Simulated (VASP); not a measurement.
# AlN in VASP: notebook

The runs below take AlN through single point, with PBE+D3(BJ).

Program: VASP 6.6.1. These are calculated values, not measurements. Logs are shortened: lines on timing, memory, paths and dates and some standing lists are left out, and cuts for length are marked.

## (1) The cell of the first run

The cell holds a slab with vacuum, 4 atoms: a = 3.121 Å, b = 3.121 Å, c = 17.500 Å, α = 90.00°, β = 90.00°, γ = 120.00°.

## (2) Single point, PBE+D3(BJ) (layers slid over each other)

The input, INCAR:

```
PREC     = Accurate       # precision mode
ENCUT    = 520            # plane-wave cutoff, eV
EDIFF    = 1E-6           # SCF threshold, eV
ISMEAR   = 0              # smearing method
SIGMA    = 0.05           # smearing width, eV
LREAL    = False          # projectors in reciprocal space
LASPH    = True           # aspherical terms in the spheres
NELM     = 120            # most SCF steps
ALGO     = Normal         # electronic algorithm
ISIF     = 2              # what is computed and relaxed
LWAVE    = False          # write WAVECAR
LCHARG   = False          # write CHGCAR
LDIPOL   = True         
IDIPOL   = 3            
DIPOL    = 0.5 0.5 0.391
GGA      = PE             # functional
IVDW     = 12             # dispersion correction
NBANDS   = 16             # bands
GGA_COMPAT= False        
NELMDL   = -8
```

The input, KPOINTS:

```
Automatic mesh
0
Gamma
  9 9 1
```

The input, POSCAR:

```
AlN
1.0
    3.1210850460      0.0000000000      0.0000000000
   -1.5605425230      2.7029389372      0.0000000000
    0.0000000000      0.0000000000     17.5000000000
Al N
2 2
Direct
    0.3333333333      0.6666666667      0.2571428571
    0.8333333333      0.6666666667      0.5257142857
    0.6666666667      0.3333333333      0.2571428571
    1.1666666667      0.3333333333      0.5257142857
```

Potentials or basis: VASP PAW PBE potentials, release 64 (Al, N).

The run is started by

```sh
> cat potpaw_PBE.64/Al/POTCAR potpaw_PBE.64/N/POTCAR > POTCAR
> mpirun -np 1 vasp_std > vasp.out
```

OUTCAR:

```text
PREC = Accurate
   ENCUT = 520
   EDIFF = 1E-6
   ISMEAR = 0
   LREAL = False
   LASPH = True
   NELM = 120
   ISIF = 2
   GGA = PE
   IVDW = 12
   NELMDL = -8
 IVDW          = 12

 ion  position               nearest neighbor table
   1  0.333  0.667  0.257-   3 1.80   3 1.80   3 1.80
   2  0.833  0.667  0.526-   4 1.80   4 1.80   4 1.80
   3  0.667  0.333  0.257-   1 1.80   1 1.80   1 1.80
   4  0.167  0.333  0.526-   2 1.80   2 1.80   2 1.80

  LATTYP: Found a hexagonal cell.
 ALAT       =     3.1210850460
 C/A-ratio  =     5.6070243976

  Lattice vectors:

 A1 = (   3.1210850460,   0.0000000000,   0.0000000000)
 A2 = (  -1.5605425230,   2.7029389372,   0.0000000000)
 A3 = (   0.0000000000,   0.0000000000,  17.5000000000)

Analysis of symmetry for initial positions (statically):
=====================================================================
 Subroutine PRICEL returns:
 Original cell was already a primitive cell.

 Routine SETGRP: Setting up the symmetry group for a
 hexagonal supercell.

 Subroutine GETGRP returns: Found  4 space group operations
 (whereof  2 operations were pure point group operations)
 out of a pool of 24 trial point group operations.

The static configuration has the point symmetry C_1h.
 The point group associated with its full space group is C_2v.

Analysis of symmetry for dynamics (positions and initial velocities):
=====================================================================
 Subroutine PRICEL returns:
 Original cell was already a primitive cell.

 Routine SETGRP: Setting up the symmetry group for a
 hexagonal supercell.

 Subroutine GETGRP returns: Found  4 space group operations
 (whereof  2 operations were pure point group operations)
 out of a pool of 24 trial point group operations.

The dynamic configuration has the point symmetry C_1h.
 The point group associated with its full space group is C_2v.

 Subroutine INISYM returns: Found  4 space group operations
 (whereof  2 operations are pure point group operations),
 and found     1 'primitive' translations

----------------------------------------------------------------------------------------

                                     Primitive cell

  volume of cell :     147.6318

  direct lattice vectors                    reciprocal lattice vectors
     3.121085046  0.000000000  0.000000000     0.320401394  0.184983831  0.000000000
    -1.560542523  2.702938937  0.000000000     0.000000000  0.369967662  0.000000000
     0.000000000  0.000000000 17.500000000     0.000000000  0.000000000  0.057142857

  length of vectors
     3.121085046  3.121085046 17.500000000     0.369967662  0.369967662  0.057142857

  position of ions in fractional coordinates (direct lattice)
     0.333333333  0.666666667  0.257142857
     0.833333333  0.666666667  0.525714286
     0.666666667  0.333333333  0.257142857
     0.166666667  0.333333333  0.525714286

  ion indices of the primitive-cell ions
   primitive index   ion index
                 1           1
                 2           2
                 3           3
                 4           4

----------------------------------------------------------------------------------------

 KPOINTS: Automatic mesh

Automatic generation of k-mesh.
 Grid dimensions read from file:
 generate k-points for:    9    9    1

 Generating k-lattice:

  Cartesian coordinates                     Fractional coordinates (reciprocal lattice)
     0.035600155  0.020553759  0.000000000     0.111111111 -0.000000000  0.000000000
     0.000000000  0.041107518  0.000000000     0.000000000  0.111111111  0.000000000
     0.000000000  0.000000000  0.057142857     0.000000000  0.000000000  1.000000000

  Length of vectors
     0.041107518  0.041107518  0.057142857

  Shift w.r.t. Gamma in fractional coordinates (k-lattice)
     0.000000000  0.000000000  0.000000000

 Subroutine IBZKPT returns following result:
 ===========================================

 Found     25 irreducible k-points:

 Following reciprocal coordinates:
            Coordinates               Weight
  0.000000  0.000000  0.000000      1.000000
  0.111111 -0.000000  0.000000      4.000000
  0.000000  0.111111  0.000000      2.000000
  0.222222 -0.000000  0.000000      4.000000
  0.000000  0.222222  0.000000      2.000000
  0.333333  0.000000  0.000000      4.000000
[... 16 lines left out ...]
 -0.222222 -0.444444  0.000000      4.000000
  0.444444  0.333333  0.000000      4.000000
   k-points           NKPTS =     25   k-points in BZ     NKDIM =     25   number of bands    NBANDS=     16
   number of dos      NEDOS =    301   number of ions     NIONS =      4
   total plane-waves  NPLWV =  80640
   dimension x,y,z NGX =    24 NGY =   24 NGZ =  140
   dimension x,y,z NGXF=    48 NGYF=   48 NGZF=  280
   ions per type =               2   2
   NGX,Y,Z   is equivalent  to a cutoff of  12.78, 12.78, 13.30 a.u.
   NGXF,Y,Z  is equivalent  to a cutoff of  25.57, 25.57, 26.60 a.u.
 SYSTEM =  unknown system
   PREC   = accura    normal or accurate (medium, high low for compatibility)
   ISTART =      0    job   : 0-new  1-cont  2-samecut
   ICHARG =      2    charge: 1-file 2-atom 10-const
   ISPIN  =      1    spin polarized calculation?
   LNONCOLLINEAR =      F non collinear calculations
   LSORBIT =      F    spin-orbit coupling
   LASPH  =      T    aspherical Exc in radial PAW
   ENCUT  =  520.0 eV  38.22 Ry    6.18 a.u.   5.80  5.80 32.54*2*pi/ulx,y,z
   NELM   =    120;   NELMIN=  2; NELMDL= -8     # of ELM steps
   EDIFF  = 0.1E-05   stopping-criterion for ELM
   LREAL  =      F    real-space projection
[... 7 lines left out ...]
   TEBEG  =    0.0;   TEEND  =   0.0 temperature during run
   PSTRESS=    0.0 pullay stress
   NELECT =      16.0000    total number of electrons
   NUPDOWN=      -1.0000    fix difference up-down
   EMIN   =  10.00;   EMAX   =-10.00  energy-range for DOS
   EFERMI =   0.00;   METHOD = LEGACY
   ISMEAR =     0;   SIGMA  =   0.05  broadening in eV -4-tet -1-fermi 0-gaus
   EFERMI_NEDOS =   21; number of points for ismear=-14 and -15
   IALGO  =     38    algorithm
   IMIX   =      4    mixing-type and parameters
     AMIX     =   0.40;   BMIX     =  1.00
     AMIX_MAG =   1.60;   BMIX_MAG =  1.00
  volume/ion in A,a.u.               =      36.91       249.07
  Fermi-wavevector in a.u.,A,eV,Ry     =   0.780527  1.474983  8.288984  0.609223
  Thomas-Fermi vector in A             =   1.883857
   LORBIT       =      0    0 simple, 1 ext, 2 COOP (PROOUT), +10 PAW based schemes
   GGA     = PE    functional components
   LHFCALC =     F    Hartree Fock is set to
   AEXX    =    0.0000 exact exchange contribution
   IVDW    =    12    specifies the selected vdW correction
   LEPSILON=     F    determine dielectric tensor
   LRPA    =     F    only Hartree local field effects (RPA)
 non-spin polarized calculation
 Gauss-broadening in eV      SIGMA  =   0.05
  energy-cutoff  :      520.00
  volume of cell :      147.63
 maximum number of plane-waves:      4006
   NGX = 11   NGY = 11   NGZ = 65

 dipolmoment           0.000000      0.000000      0.000135 electrons x Angstroem

 number of electron      15.9999999 magnetization

 dipolmoment           0.000000      0.000000     -0.000002 electrons x Angstroem

 Free energy of the ion-electron system (eV)
  ---------------------------------------------------
  ext. energy  EPLUGINS =         0.00000000
  ---------------------------------------------------
  free energy    TOTEN  =       -27.74688223 eV

  energy without entropy =      -27.74688223  energy(sigma->0) =      -27.74688223

 E-fermi :  -1.8021     XC(G=0):  -4.3842

 val. band max:       -2.0800145064   @ k =   0.3333   0.3333   0.0000
 cond. band min:       0.4730334212   @ k =   0.0000   0.0000   0.0000
 fundamental gap:      2.5530479276
 Fermi energy:        -1.8021453748

 k-point     1 :       0.0000    0.0000    0.0000
  band No.  band energies     occupation
      1     -15.7990      2.00000
      2     -15.7861      2.00000
      3      -4.5365      2.00000
      4      -4.1943      2.00000
      5      -2.8051      2.00000
      6      -2.8049      2.00000
[... 8 lines left out ...]
     15       6.1065      0.00000
     16       8.2447      0.00000

 k-point     2 :       0.1111   -0.0000    0.0000
  band No.  band energies     occupation
      1     -15.6668      2.00000
      2     -15.6544      2.00000
      3      -4.3628      2.00000
      4      -4.0339      2.00000
      5      -3.4531      2.00000
      6      -3.4366      2.00000
[... 8 lines left out ...]
     15       6.1418      0.00000
     16       8.2963      0.00000

 k-point     3 :       0.0000    0.1111    0.0000
  band No.  band energies     occupation
      1     -15.6668      2.00000
      2     -15.6544      2.00000
      3      -4.3628      2.00000
      4      -4.0336      2.00000
      5      -3.4563      2.00000
      6      -3.4347      2.00000
[... 8 lines left out ...]
     15       6.1420      0.00000
     16       8.2924      0.00000

 k-point     4 :       0.2222   -0.0000    0.0000
  band No.  band energies     occupation
      1     -15.3033      2.00000
      2     -15.2927      2.00000
      3      -4.7619      2.00000
      4      -4.7436      2.00000
      5      -3.8617      2.00000
      6      -3.5727      2.00000
[... 8 lines left out ...]
     15       6.7002      0.00000
     16       7.4408      0.00000
[... 324 lines left out ...]
 k-point    22 :       0.3333    0.2222    0.0000
  band No.  band energies     occupation
      1     -14.3071      2.00000
      2     -14.3043      2.00000
      3      -6.3860      2.00000
      4      -6.3779      2.00000
      5      -4.8664      2.00000
      6      -4.8593      2.00000
[... 8 lines left out ...]
     15       6.9490      0.00000
     16       7.3800      0.00000

 k-point    23 :      -0.2222   -0.4444    0.0000
  band No.  band energies     occupation
      1     -14.3078      2.00000
      2     -14.3034      2.00000
      3      -6.3960      2.00000
      4      -6.3691      2.00000
      5      -4.8648      2.00000
      6      -4.8601      2.00000
[... 8 lines left out ...]
     15       6.8595      0.00000
     16       7.4360      0.00000

 k-point    24 :       0.4444    0.3333    0.0000
  band No.  band energies     occupation
      1     -14.3064      2.00000
      2     -14.3050      2.00000
      3      -6.3846      2.00000
      4      -6.3784      2.00000
      5      -4.8704      2.00000
      6      -4.8560      2.00000
[... 8 lines left out ...]
     15       7.0846      0.00000
     16       7.3904      0.00000

 [... further k-points ...]

------------------------ aborting loop because EDIFF is reached ----------------------------------------

 vacuum level on the upper side and lower side of the slab       (xc-potential included)        -0.149        -0.148

 Edisp (eV)   -0.44455

 E8    (eV) :    -0.1759

  FORCE on cell =-STRESS in cart. coord.  units (eV):
  Direction    XX          YY          ZZ          XY          YZ          ZX
  --------------------------------------------------------------------------------------
  -------------------------------------------------------------------------------------
  Total      -0.06149    -0.10224    -0.35995     0.00000     0.00000     0.00000
  in kB      -0.66727    -1.10960    -3.90634     0.00000     0.00000     0.00000
  external pressure =       -1.89 kB  Pullay stress =        0.00 kB

 VOLUME and BASIS-vectors are now :
 -----------------------------------------------------------------------------
  energy-cutoff  :      520.00
  volume of cell :      147.63
      direct lattice vectors                 reciprocal lattice vectors
     3.121085046  0.000000000  0.000000000     0.320401394  0.184983831  0.000000000
    -1.560542523  2.702938937  0.000000000     0.000000000  0.369967662  0.000000000
     0.000000000  0.000000000 17.500000000     0.000000000  0.000000000  0.057142857

 POSITION                                       TOTAL-FORCE (eV/Angst)
 -----------------------------------------------------------------------------------
     -0.00000      1.80196      4.50000         0.000000     -0.003549      0.063299
      1.56054      1.80196      9.20000         0.000000     -0.003549     -0.063299
      1.56054      0.90098      4.50000        -0.000000      0.003549      0.006115
      0.00000      0.90098      9.20000        -0.000000      0.003549     -0.006115
 -----------------------------------------------------------------------------------
    total drift:                               -0.000002      0.000083     -0.000024

  FREE ENERGIE OF THE ION-ELECTRON SYSTEM (eV)
  ---------------------------------------------------
  free  energy   TOTEN  =       -28.1914341512 eV

  energy  without entropy=      -28.1914341512  energy(sigma->0) =      -28.19143415

 vacuum level on the upper side and lower side of the slab         3.200         3.201
```

Run time: 86 s. Hardware: 1 thread of Intel Xeon Platinum 8488C (Sapphire Rapids), shared host; peak memory 0.28 GiB.

What came out:

* Free energy: -28.1914 eV
* Largest force: 0.063 eV/Å
* Band gap on the k mesh: 2.55 eV (least direct gap 3.28 eV)
* Dispersion energy per atom: -0.111 eV

Forces on the atoms (eV/Å):
```
Al   0.000 -0.004  0.063
Al   0.000 -0.004 -0.063
N    0.000  0.004  0.006
N    0.000  0.004 -0.006
```

Levels at points of the mesh, in eV from the valence-band top:
```
           k point  band 6  band 7  band 8  band 9  band 10  band 11
(0.00, 0.00, 0.00)   -0.72   -0.72   -0.72    2.55     3.52     4.91
```

Caveat: the cell differs from its parent crystal (layers slid over each other).

(Part 1 of 2 ends here.)
